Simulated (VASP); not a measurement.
# Si15H2C16 (a cell with a defect) in VASP: notebook, part 2 of 2

VASP 6.6.1.

## Step 3: Single point, PBE

File INCAR:

```
SYSTEM = Si15H2C16
  PREC = Accurate
  ENCUT = 520
  EDIFF = 1E-6
  ISMEAR = 0
  SIGMA = 0.01
  LREAL = Auto
  LASPH = .TRUE.
  NELM = 120
  ALGO = Normal
  ISIF = 2
  LWAVE = .FALSE.
  LCHARG = .FALSE.
  GGA = PE
  NELECT = 128.0
  NBANDS = 85
  GGA_COMPAT = .FALSE.
```

File KPOINTS:

```
Automatic mesh
0
Gamma
  1 1 1
  0.25 0.25 0.25
```

File POSCAR:

```
Si15H2C16
1.0
    6.1879230315      0.0000000592      0.0000000000
   -3.0939615615      5.3588985092      0.0000000000
    0.0000000000      0.0000000000     10.1287833600
Si C H
15 16 2
Direct
    0.3341797329      0.1663560385      0.9367822890
   -0.0009436644     -0.0052398319      0.6864808026
    0.0014080616      0.0098757313      0.1895381356
    0.3338423144      0.6638299046      0.9375218825
    0.1625499577      0.8322429161      0.4382004402
   -0.0004241050      0.4998495879      0.6861830555
    0.0009418883      0.4958633857      0.1903439613
    0.8356109355      0.1661818878      0.9379745652
    0.6597425631      0.3399422925      0.4386651895
    0.4994433222     -0.0018094254      0.6854922932
    0.4982663354      0.0008125012      0.1898172818
    0.8342420160      0.6650594639      0.9364283867
    0.6617863841      0.8259895551      0.4387485252
    0.5009730969      0.4995798321      0.6798844917
    0.4872286744      0.4954333142      0.1905890010
    0.3348496315      0.1651072252      0.7496784998
    0.1611877427      0.3342936494      0.2411939021
   -0.0049093416     -0.0103770646      0.5030533105
   -0.0007657778     -0.0031882484     -0.0008236606
    0.3347329051      0.6643650509      0.7499711068
    0.1626716064      0.8348689110      0.2498965968
   -0.0075495010      0.5046623145      0.5024980341
   -0.0009779209      0.5014595291     -0.0001589787
    0.8344031310      0.1639338195      0.7500104893
    0.6633478207      0.3357467020      0.2498078612
    0.4991517067      0.0004670786      0.5000837528
    0.4999185150     -0.0005816964      0.0008787916
    0.8333201166      0.6631497364      0.7519664003
    0.6635047501      0.8344266931      0.2486142132
    0.5084582947      0.5072210098      0.5017463402
    0.5028354455      0.5001449148     -0.0002907579
    0.1291645938      0.1873114032      0.4724686369
    0.1057220984      0.4269784831      0.4647163006
```

Potentials or basis: VASP PAW PBE potentials, release 64 (Si, C, H).

Command:

```bash
cat potpaw_PBE.64/Si/POTCAR potpaw_PBE.64/C/POTCAR potpaw_PBE.64/H/POTCAR > POTCAR
mpirun -np 1 vasp_std > vasp.out
```

OUTCAR:

```text
SYSTEM = Si15H2C16
   PREC = Accurate
   ENCUT = 520
   EDIFF = 1E-6
   ISMEAR = 0
   LREAL = Auto
   LASPH = .TRUE.
   NELM = 120
   ISIF = 2
   GGA = PE
   NELECT = 128.0

 ion  position               nearest neighbor table
   1  0.334  0.166  0.937-  16 1.90  27 1.90  31 1.90  19 1.90   4 3.08   8 3.08  12 3.09  12 3.10
                             8 3.10   2 3.11   4 3.11  10 3.11  11 3.11  15 3.12   3 3.12
   2  0.999  0.995  0.686-  18 1.86  28 1.90  24 1.90  16 1.91   5 3.06   6 3.06  14 3.07  10 3.09
                            12 3.09  13 3.09  10 3.10   1 3.11  14 3.12   8 3.12   6 3.12
   3  0.001  0.010  0.190-  17 1.82  21 1.90  29 1.91  19 1.93  15 3.01   7 3.01   8 3.08  11 3.09
                            11 3.10   5 3.11  13 3.11   1 3.12
   4  0.334  0.664  0.938-  31 1.89  20 1.90  23 1.90  27 1.91   1 3.08   8 3.08  15 3.09  12 3.09
                            12 3.10   8 3.11   1 3.11   6 3.11  10 3.12   7 3.12  11 3.13
   5  0.163  0.832  0.438-  18 1.86  22 1.87  21 1.91  26 1.91   2 3.06   6 3.08   9 3.08  13 3.08
                            10 3.09   7 3.09  11 3.09   3 3.11  13 3.11   9 3.11
   6  1.000  0.500  0.686-  22 1.86  28 1.89  20 1.91  24 1.91   2 3.06   5 3.08  14 3.09  10 3.09
                            12 3.09   9 3.10  10 3.10  14 3.10   4 3.11   8 3.11   2 3.12
   7  0.001  0.496  0.190-  17 1.80  25 1.91  21 1.91  23 1.93   3 3.01  15 3.01  11 3.09   5 3.09
                            11 3.10   8 3.11   9 3.11   4 3.12  12 3.14
   8  0.836  0.166  0.938-  19 1.89  23 1.90  24 1.90  27 1.91   3 3.08   4 3.08   1 3.08  12 3.09
                            12 3.10   1 3.10   4 3.11   7 3.11   6 3.11   2 3.12  11 3.13  10 3.13
   9  0.660  0.340  0.439-  30 1.82  22 1.90  25 1.91  26 1.92  14 2.98  13 3.00  15 3.07   5 3.08
                             6 3.10  10 3.10  11 3.11   5 3.11   7 3.11
  10  0.499  0.998  0.685-  26 1.88  16 1.89  20 1.90  24 1.91  13 3.08   2 3.09   5 3.09   6 3.09
                            14 3.09  14 3.10   6 3.10   9 3.10   2 3.10   1 3.11   4 3.12   8 3.13
  11  0.498  0.001  0.190-  29 1.87  25 1.89  21 1.90  27 1.91   3 3.09   7 3.09   5 3.09  15 3.09
                            15 3.10   7 3.10   3 3.10  13 3.11   9 3.11   1 3.11   8 3.13   4 3.13
  12  0.834  0.665  0.936-  28 1.87  23 1.87  19 1.89  31 1.89   2 3.09   1 3.09   8 3.09   6 3.09
                             4 3.09   4 3.10   8 3.10   1 3.10   7 3.14
  13  0.662  0.826  0.439-  30 1.82  18 1.90  26 1.91  29 1.93   9 3.00  14 3.00  15 3.08  10 3.08
                             5 3.08   2 3.09  11 3.11   5 3.11   3 3.11
  14  0.501  0.500  0.680-  30 1.80  20 1.91  28 1.92  16 1.93   9 2.98  13 3.00   2 3.07   6 3.09
                            10 3.09  10 3.10   6 3.10   2 3.12
  15  0.487  0.495  0.191-  17 1.82  25 1.90  29 1.91  31 1.94   3 3.01   7 3.01   9 3.07  13 3.08
                             4 3.09  11 3.09  11 3.10   1 3.12
  16  0.335  0.165  0.750-  10 1.89   1 1.90   2 1.91  14 1.93
  17  0.161  0.334  0.241-   7 1.80   3 1.82  15 1.82
  18  0.995  0.990  0.503-  32 1.13   2 1.86   5 1.86  13 1.90
  19  0.999  0.997  0.999-  12 1.89   8 1.89   1 1.90   3 1.93
  20  0.335  0.664  0.750-   4 1.90  10 1.90   6 1.91  14 1.91
  21  0.163  0.835  0.250-  11 1.90   3 1.90   5 1.91   7 1.91
  22  0.992  0.505  0.502-  33 1.10   6 1.86   5 1.87   9 1.90
  23  0.999  0.501  1.000-  12 1.87   4 1.90   8 1.90   7 1.93
  24  0.834  0.164  0.750-   2 1.90   8 1.90  10 1.91   6 1.91
  25  0.663  0.336  0.250-  11 1.89  15 1.90   7 1.91   9 1.91
  26  0.499  0.000  0.500-  10 1.88   5 1.91  13 1.91   9 1.92
  27  0.500  0.999  0.001-   1 1.90   8 1.91   4 1.91  11 1.91
  28  0.833  0.663  0.752-  12 1.87   6 1.89   2 1.90  14 1.92
  29  0.664  0.834  0.249-  11 1.87   3 1.91  15 1.91  13 1.93
  30  0.508  0.507  0.502-  14 1.80   9 1.82  13 1.82
  31  0.503  0.500  1.000-  12 1.89   4 1.89   1 1.90  15 1.94
  32  0.129  0.187  0.472-  18 1.13
  33  0.106  0.427  0.465-  22 1.10

  LATTYP: Found a hexagonal cell.
 ALAT       =     6.1879230315
 C/A-ratio  =     1.6368631782

  Lattice vectors:

 A1 = (   6.1879230315,   0.0000000592,   0.0000000000)
 A2 = (  -3.0939615615,   5.3588985092,   0.0000000000)
 A3 = (   0.0000000000,   0.0000000000,  10.1287833600)

Analysis of symmetry for initial positions (statically):
=====================================================================
 Subroutine PRICEL returns:
[... 164 lines left out ...]
   ENCUT  =  520.0 eV  38.22 Ry    6.18 a.u.  11.51 11.51 18.83*2*pi/ulx,y,z
   NELM   =    120;   NELMIN=  2; NELMDL= -5     # of ELM steps
   EDIFF  = 0.1E-05   stopping-criterion for ELM
   LREAL  =      T    real-space projection
   EDIFFG = 0.1E-04   stopping-criterion for IOM
   NSW    =      0    number of steps for IOM
   IBRION =     -1    ionic relax: 0-MD 1-quasi-New 2-CG
   NFREE  =      0    steps in history (QN), initial steepest desc. (CG)
   ISIF   =      2    stress and relaxation
   ISYM   =      2    0-nonsym 1-usesym 2-fastsym
   POTIM  = 0.5000    time-step for ionic-motion
   TEBEG  =    0.0;   TEEND  =   0.0 temperature during run
   PSTRESS=    0.0 pullay stress
   NELECT =     128.0000    total number of electrons
   NUPDOWN=      -1.0000    fix difference up-down
   EMIN   =  10.00;   EMAX   =-10.00  energy-range for DOS
   EFERMI =   0.00;   METHOD = LEGACY
   ISMEAR =     0;   SIGMA  =   0.01  broadening in eV -4-tet -1-fermi 0-gaus
   EFERMI_NEDOS =   21; number of points for ismear=-14 and -15
   IALGO  =     38    algorithm
   IMIX   =      4    mixing-type and parameters
     AMIX     =   0.40;   BMIX     =  1.00
     AMIX_MAG =   1.60;   BMIX_MAG =  1.00
  volume/ion in A,a.u.               =      10.18        68.68
  Fermi-wavevector in a.u.,A,eV,Ry     =   1.186913  2.242940 19.167379  1.408763
  Thomas-Fermi vector in A             =   2.323076
   LORBIT       =      0    0 simple, 1 ext, 2 COOP (PROOUT), +10 PAW based schemes
   GGA     = PE    functional components
   LHFCALC =     F    Hartree Fock is set to
   AEXX    =    0.0000 exact exchange contribution
   IVDW    =     0    specifies the selected vdW correction
   LEPSILON=     F    determine dielectric tensor
   LRPA    =     F    only Hartree local field effects (RPA)
 non-spin polarized calculation
 Gauss-broadening in eV      SIGMA  =   0.01
  energy-cutoff  :      520.00
  volume of cell :      335.88
 maximum number of plane-waves:      9024
 NGX is ok and might be reduce to    48

 number of electron     128.0000001 magnetization

 Free energy of the ion-electron system (eV)
  ---------------------------------------------------
  ext. energy  EPLUGINS =         0.00000000
  ---------------------------------------------------
  free energy    TOTEN  =      -227.36723904 eV

  energy without entropy =     -227.36723904  energy(sigma->0) =     -227.36723904

 E-fermi :   8.4981     XC(G=0): -11.2459

 val. band max:        8.4155032486   @ k =  -0.2500   0.5000   0.2500
 cond. band min:      10.9349629651   @ k =   0.5000   0.2500   0.2500
 fundamental gap:      2.5194597165
 Fermi energy:         8.4980505257

 k-point     1 :       0.2500    0.2500    0.2500
  band No.  band energies     occupation
      1      -7.1214      2.00000
      2      -6.4403      2.00000
      3      -6.1864      2.00000
      4      -6.0272      2.00000
      5      -5.5824      2.00000
      6      -5.3479      2.00000
[... 463 lines left out ...]
     75      13.1385      0.00000
     76      13.2323      0.00000
 [bands above 76 left out]

------------------------ aborting loop because EDIFF is reached ----------------------------------------

  FORCE on cell =-STRESS in cart. coord.  units (eV):
  Direction    XX          YY          ZZ          XY          YZ          ZX
  --------------------------------------------------------------------------------------
  -------------------------------------------------------------------------------------
  Total       17.9563010     16.5041078     31.6435619     -2.4443272      0.1660105      0.9910043
  in kB       85.6544122     78.7272195    150.9448239    -11.6598297      0.7918966      4.7272482
  external PRESSURE =     105.1088185 kB  Pullay stress =       0.0000000 kB

 VOLUME and BASIS-vectors are now :
 -----------------------------------------------------------------------------
  energy-cutoff  :      520.00
  volume of cell :      335.88
      direct lattice vectors                 reciprocal lattice vectors
     6.187923031  0.000000059  0.000000000     0.161605112  0.093302757  0.000000000
    -3.093961562  5.358898509  0.000000000    -0.000000002  0.186605511  0.000000000
     0.000000000  0.000000000 10.128783360     0.000000000  0.000000000  0.098728541

 POSITION                                       TOTAL-FORCE (eV/Angst)
 -----------------------------------------------------------------------------------
      1.55318      0.89149      9.48846        -0.118427      0.065648      0.034290
      3.10433      5.33082      6.95322         0.097430     -0.046729      0.057317
     -0.02184      0.05292      1.91979        -0.068456      0.042649      0.016827
      0.01193      3.55740      9.49596        -0.078013      0.060932     -0.037193
     -1.56908      4.45991      4.43844         0.141619     -0.113235      0.042503
      4.63878      2.67864      6.95020         0.092946     -0.044598     -0.022033
[... 25 lines left out ...]
      0.21973      1.00378      4.78553        -0.167393     -0.242891      0.001721
     -0.66685      2.28813      4.70701         0.234213     -0.066653     -0.089662
 -----------------------------------------------------------------------------------
    total drift:                                0.008084      0.011452      0.005186

  FREE ENERGIE OF THE ION-ELECTRON SYSTEM (eV)
  ---------------------------------------------------
  free  energy   TOTEN  =      -227.3672390364 eV

  energy  without entropy=     -227.3672390364  energy(sigma->0) =     -227.36723904
```

Run time: 7.1 min. Hardware: 1 thread of Intel Xeon 8481C, shared host; peak memory 0.47 GiB.

Results:

```yaml
Free_energy: -227.3672 eV
Largest_force: 0.329 eV/Å
```

Forces on the atoms (eV/Å):
```
Si  -0.118  0.066  0.034
Si   0.097 -0.047  0.057
Si  -0.068  0.043  0.017
Si  -0.078  0.061 -0.037
Si   0.142 -0.113  0.043
Si   0.093 -0.045 -0.022
Si  -0.159  0.102 -0.110
Si  -0.121  0.053 -0.033
Si   0.073 -0.050  0.078
Si   0.101 -0.030 -0.011
Si  -0.146  0.100 -0.027
Si  -0.150  0.072 -0.009
Si   0.049  0.073 -0.112
Si   0.059 -0.053 -0.003
Si  -0.095  0.044  0.020
C   -0.154  0.095 -0.027
C    0.289 -0.153  0.042
C    0.033  0.257 -0.072
C    0.064 -0.073  0.031
C   -0.138  0.069  0.033
C    0.173 -0.093 -0.074
C   -0.212  0.138  0.024
C    0.058 -0.087 -0.018
C   -0.153  0.089  0.007
C    0.138 -0.114 -0.080
C   -0.055  0.077  0.018
C    0.073 -0.044  0.015
C   -0.119  0.104  0.004
C    0.217 -0.124  0.169
C    0.007 -0.103  0.101
C    0.035 -0.004  0.030
H   -0.167 -0.243  0.002
H    0.234 -0.067 -0.090
```

Levels at points of the mesh, in eV from the Fermi level:
| k point | band 61 | band 62 | band 63 | band 64 | band 65 | band 66 | band 67 | band 68 |
| --- | --- | --- | --- | --- | --- | --- | --- | --- |
| (0.25, 0.25, 0.25) | -2.05 | -1.78 | -0.85 | -0.25 | 2.47 | 2.82 | 2.95 | 3.09 |

Caveat: the k points lie up to 0.59 Å⁻¹ apart; the cell carries a net charge on a neutralising background, which shifts energy and pressure; the cell is charged against a uniform background, so pressure and absolute levels hang on convention.

## Step 4: Single point, PBE

File INCAR:

```
ALGO = Normal
EDIFF = 1E-6
ENCUT = 520
GGA = PE
GGA_COMPAT = False
ISIF = 2
ISMEAR = 0
LASPH = True
LCHARG = False
LREAL = Auto
LWAVE = False
NBANDS = 85
NELECT = 128.0
NELM = 120
PREC = Accurate
SIGMA = 0.01
```

KPOINTS is that of step 3.

POSCAR: that of step 3 with these lines changed.

```diff
@@ -2,5 +2,5 @@
 1.0
-    6.1879230315      0.0000000592      0.0000000000
-   -3.0939615615      5.3588985092      0.0000000000
-    0.0000000000      0.0000000000     10.1287833600
+    6.1879230256      0.0000000581      0.0000000000
+   -3.0939615631      5.3588985078      0.0000000000
+    0.0000000000      0.0000000000     10.1287833594
 Si C H
```

Command:

```bash
cat potpaw_PBE.64/Si/POTCAR potpaw_PBE.64/C/POTCAR potpaw_PBE.64/H/POTCAR > POTCAR
mpirun -np 1 vasp_std > vasp.out
```

It took 8 min on 1 thread of Intel Xeon 8481C, shared host; peak memory 0.47 GiB.

The run converged. Its results:

| Quantity | Value |
| --- | --- |
| Free energy | -227.3672 eV |
| Largest force | 0.329 eV/Å |

Forces on the atoms (eV/Å):
```
Si  -0.118  0.066  0.034
Si   0.097 -0.047  0.057
Si  -0.068  0.043  0.017
Si  -0.078  0.061 -0.037
Si   0.142 -0.113  0.043
Si   0.093 -0.045 -0.022
Si  -0.159  0.102 -0.110
Si  -0.121  0.053 -0.033
Si   0.073 -0.050  0.078
Si   0.101 -0.030 -0.011
Si  -0.146  0.100 -0.027
Si  -0.150  0.072 -0.009
Si   0.049  0.073 -0.112
Si   0.059 -0.053 -0.003
Si  -0.095  0.044  0.020
C   -0.154  0.095 -0.027
C    0.289 -0.153  0.042
C    0.033  0.257 -0.072
C    0.064 -0.073  0.031
C   -0.138  0.069  0.033
C    0.173 -0.093 -0.074
C   -0.212  0.138  0.024
C    0.058 -0.087 -0.018
C   -0.153  0.089  0.007
C    0.138 -0.114 -0.080
C   -0.055  0.077  0.018
C    0.073 -0.044  0.015
C   -0.119  0.104  0.004
C    0.217 -0.124  0.169
C    0.007 -0.103  0.101
C    0.035 -0.004  0.030
H   -0.167 -0.243  0.002
H    0.234 -0.067 -0.090
```

Levels at points of the mesh, in eV from the Fermi level:
```csv
k point,band 60,band 61,band 62,band 63,band 64,band 65,band 66,band 67,band 68,band 69
"(0.25, 0.25, 0.25)",-2.23,-2.05,-1.78,-0.85,-0.25,2.47,2.82,2.95,3.09,3.27
```

Caveat: the k points lie up to 0.59 Å⁻¹ apart; the cell carries a net charge on a neutralising background, which shifts energy and pressure; the cell is charged against a uniform background, so pressure and absolute levels hang on convention.
